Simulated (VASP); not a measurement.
Set up this calculation in VASP 6.6.1, as the native input.

```yaml
Task: single point
Functional: PBE
Potentials_or_basis: VASP PAW PBE potentials, release 64 (Sc_sv, Al, N)
Cutoff: 520 eV
k_mesh: 6 × 6 × 6
Occupations: gaussian, width 0.1 eV
Spin: no spin polarisation
Dipole_correction: no
Further_INCAR_settings: ALGO = Normal; EDIFF = 1e-06; NBANDS = 30
```

The structure of ScAl3N4 lies in POSCAR:

```
ScAl3N4
1.0
   -3.2266290468      0.0000000000      0.0000000000
    0.0000000000      5.6297354043      0.0002492395
    1.6133145234     -2.8150937901     -5.0941100070
Sc Al N
1 3 4
Direct
    0.0048335613      0.3350692546      0.0096671226
    0.5003292792      0.8367787380      0.0006585584
    0.7533407436      0.4167431221      0.5066814872
    0.2456675251      0.9163638912      0.4913350503
    0.8000395568      0.1306179499      0.6000791137
    0.3064911552      0.6432953640      0.6129823105
    0.5678856316      0.2140788979      0.1357712632
    0.0574125470      0.7430527824      0.1148250941
```

One way to write it, as run:

INCAR

```
SYSTEM = ScAl3N4
PREC = Accurate
ENCUT = 520
EDIFF = 1E-6
ISMEAR = 0
SIGMA = 0.1
LREAL = .FALSE.
LASPH = .TRUE.
NELM = 60
ALGO = Normal
ISIF = 2
LWAVE = .FALSE.
LCHARG = .FALSE.
GGA = PE
NBANDS = 30
```

KPOINTS

```
regular mesh
0
G
  6 6 6
  0 0 0
```

Potentials or basis: VASP PAW PBE potentials, release 64 (Sc_sv, Al, N).

The run is started by

```bash
$ cat potpaw_PBE.64/Sc_sv/POTCAR potpaw_PBE.64/Al/POTCAR potpaw_PBE.64/N/POTCAR > POTCAR
$ mpirun -np 1 vasp_std > vasp.out
```

It gave:

* Pressure: 0.2 GPa
* Largest force: 0.076 eV/Å
* Band gap on the k mesh: 3.59 eV (least direct gap 3.70 eV)

It took 100 s on 1 thread of Intel Xeon 8481C, with other jobs on the host, peak memory 0.32 GiB.
